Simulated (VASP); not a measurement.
# AlMoW3 (P4mm) in VASP: notebook, part 2 of 2

VASP 6.6.1. Earlier steps stand in the parts before.

### Step 4. Single point, PBE

This run uses another cell than the first one, of 17.47 Å³/atom.

File INCAR:

```
SYSTEM = AlMoW3
ALGO     = Normal         ! electronic algorithm
EDIFF    = 1E-6           ! SCF threshold, eV
ENCUT    = 500            ! plane-wave cutoff, eV
GGA      = PE             ! functional
GGA_COMPAT= .False.      
ISIF     = 2              ! what is computed and relaxed
ISMEAR   = 0              ! smearing method
LASPH    = .True.         ! aspherical terms in the spheres
LCHARG   = .False.        ! write CHGCAR
LREAL    = .False.        ! projectors in reciprocal space
LWAVE    = .False.        ! write WAVECAR
NBANDS   = 38             ! bands
NELM     = 120            ! most SCF steps
PREC     = Accurate       ! precision mode
SIGMA    = 0.1            ! smearing width, eV
```

File KPOINTS:

```
k-points
0
Gamma
  6 6 2
  0 0 0
```

File POSCAR:

```
AlMoW3
1.0
    3.2739922998      0.0000000000      0.0000000000
    0.0000000000      3.2739922998      0.0000000000
    0.0000000000      0.0000000000      8.1512530962
Al Mo W
1 1 3
Direct
    0.5000000000      0.5000000000      0.3850608497
    0.5000000000      0.5000000000      0.7253093450
    0.5000000000      0.5000000000      0.0426365733
    0.0000000000      0.0000000000      0.2006071905
    0.0000000000      0.0000000000      0.5682527215
```

Potentials or basis: VASP PAW PBE potentials, release 64 (Al, Mo_sv, W_sv).

The run is started by

```
cat potpaw_PBE.64/Al/POTCAR potpaw_PBE.64/Mo_sv/POTCAR potpaw_PBE.64/W_sv/POTCAR > POTCAR
mpirun -np 1 vasp_std > vasp.out
```

OUTCAR:

```text
SYSTEM = AlMoW3
   EDIFF = 1E-6
   ENCUT = 500
   GGA = PE
   ISIF = 2
   ISMEAR = 0
   LASPH = .True.
   LREAL = .False.
   NELM = 120
   PREC = Accurate

 ion  position               nearest neighbor table
   1  0.500  0.500  0.385-   5 2.75   5 2.75   5 2.75   5 2.75   4 2.76   4 2.76   4 2.76   4 2.76
                             2 2.77   3 2.79
   2  0.500  0.500  0.725-   3 2.59   5 2.65   5 2.65   5 2.65   5 2.65   1 2.77
   3  0.500  0.500  0.043-   2 2.59   4 2.65   4 2.65   4 2.65   4 2.65   1 2.79
[... 1023 lines left out ...]
  -------------------------------------------------------------------------------------
  Total        0.4521811      0.4521811     -0.1015366      0.0000000      0.0000000     -0.0000000
  in kB        8.2916945      8.2916945     -1.8618885      0.0000000      0.0000000     -0.0000000
  external PRESSURE =       4.9071668 kB  Pullay stress =       0.0000000 kB

 VOLUME and BASIS-vectors are now :
 -----------------------------------------------------------------------------
  energy-cutoff  :      500.00
  volume of cell :       87.37
      direct lattice vectors                 reciprocal lattice vectors
     3.273992300  0.000000000  0.000000000     0.305437493  0.000000000  0.000000000
     0.000000000  3.273992300  0.000000000     0.000000000  0.305437493  0.000000000
     0.000000000  0.000000000  8.151253096     0.000000000  0.000000000  0.122680524

 POSITION                                       TOTAL-FORCE (eV/Angst)
 -----------------------------------------------------------------------------------
      1.63700      1.63700      3.13873         0.000000     -0.000000     -0.009077
      1.63700      1.63700      5.91218         0.000000      0.000000      0.231178
      1.63700      1.63700      0.34754        -0.000000     -0.000000     -0.203700
      0.00000      0.00000      1.63520         0.000000      0.000000      0.230685
      0.00000      0.00000      4.63197         0.000000      0.000000     -0.249086
 -----------------------------------------------------------------------------------
    total drift:                                0.000000     -0.000000     -0.000001

  FREE ENERGIE OF THE ION-ELECTRON SYSTEM (eV)
  ---------------------------------------------------
  free  energy   TOTEN  =       -50.7250833864 eV

  energy  without entropy=      -50.7020963807  energy(sigma->0) =      -50.71358988
```

OSZICAR:

```text
N       E                     dE             d eps       ncg     rms          rms(c)
DAV:   1     0.743487197433E+03    0.74349E+03   -0.33861E+04  1528   0.164E+03
DAV:   2    -0.138380142245E+02   -0.75733E+03   -0.73861E+03  1632   0.535E+02
DAV:   3    -0.521937871682E+02   -0.38356E+02   -0.36888E+02  1888   0.117E+02
DAV:   4    -0.530925115216E+02   -0.89872E+00   -0.88738E+00  1820   0.172E+01
DAV:   5    -0.531095037655E+02   -0.16992E-01   -0.16981E-01  1814   0.248E+00    0.344E+01
DAV:   6    -0.513929197582E+02    0.17166E+01   -0.82434E+00  1766   0.171E+01    0.134E+01
DAV:   7    -0.526844451369E+02   -0.12915E+01   -0.14788E+01  1896   0.232E+01    0.963E+00
DAV:   8    -0.507876219714E+02    0.18968E+01   -0.12489E+01  1812   0.125E+01    0.232E+00
DAV:   9    -0.507537943490E+02    0.33828E-01   -0.57177E-01  1926   0.376E+00    0.130E+00
DAV:  10    -0.507264408879E+02    0.27353E-01   -0.11776E-01  1970   0.248E+00    0.524E-01
DAV:  11    -0.507253430852E+02    0.10978E-02   -0.12429E-02  1782   0.630E-01    0.307E-01
DAV:  12    -0.507252513312E+02    0.91754E-04   -0.30561E-03  1996   0.433E-01    0.184E-01
DAV:  13    -0.507251415078E+02    0.10982E-03   -0.11068E-03  1880   0.249E-01    0.126E-01
DAV:  14    -0.507250849155E+02    0.56592E-04   -0.44163E-04  1928   0.180E-01    0.238E-02
DAV:  15    -0.507250832761E+02    0.16394E-05   -0.33941E-05  1862   0.486E-02    0.731E-03
DAV:  16    -0.507250833864E+02   -0.11038E-06   -0.40466E-06  1522   0.147E-02
   1 F= -.50725083E+02 E0= -.50713590E+02  d E =-.229870E-01
```

stdout:

```text
POSCAR found type information on POSCAR AlMoW
 POSCAR found :  3 types and       5 ions
 scaLAPACK will be used
 LDA part: xc-table for (Slater+PW92), standard interpolation
 POSCAR, INCAR and KPOINTS ok, starting setup
 FFT: planning ... GRIDC
 FFT: planning ... GRID_SOFT
 FFT: planning ... GRID
 WAVECAR not read
 entering main loop
```

Run time: 50 s. Hardware: 1 thread of Intel Xeon 8481C, shared host; peak memory 0.21 GiB.

Results:

```
Free energy            : -50.7251 eV
Pressure               : 0.5 GPa
Largest force          : 0.249 eV/Å
Band gap on the k mesh : zero (an odd number of electrons rules out a gap without spin polarisation)
```

Forces on the atoms (eV/Å):
```
Al   0.000  0.000 -0.009
Mo   0.000  0.000  0.231
W    0.000  0.000 -0.204
W    0.000  0.000  0.231
W    0.000  0.000 -0.249
```

Caveat: the k points lie up to 0.39 Å⁻¹ apart, too coarse for converged energies and pressures of a metal; spin-orbit coupling is left out, which moves the levels of the heavy elements.

### Step 5. Summary

```tsv
cell	k mesh	smearing	gap on the mesh (eV)	pressure (GPa)	largest force (eV/Å)
a = 4.438, b = 4.438, c = 5.288 Å, 5 atoms, atomic positions A	4 × 4 × 3	gaussian 0.2 eV	none	0.4	0.04
a = 3.827, b = 3.827, c = 6.289 Å, 5 atoms, atomic positions B	4 × 4 × 4	gaussian 0.1 eV	none	0.4	0.23
a = 3.274, b = 3.274, c = 8.151 Å, 5 atoms, atomic positions C	6 × 6 × 2	gaussian 0.1 eV	none	0.5	0.25
```

Alike in all rows: task single point; level PBE; potentials or basis VASP PAW PBE potentials, release 64 (Al, Mo_sv, W_sv); no spin polarisation; cutoff (eV) 500.

Caveats: all runs use coarse meshes; spin-orbit coupling is left out, which moves the levels of the heavy elements.

Total energies depend on the potentials used, so only differences within one code and one set of settings carry meaning.
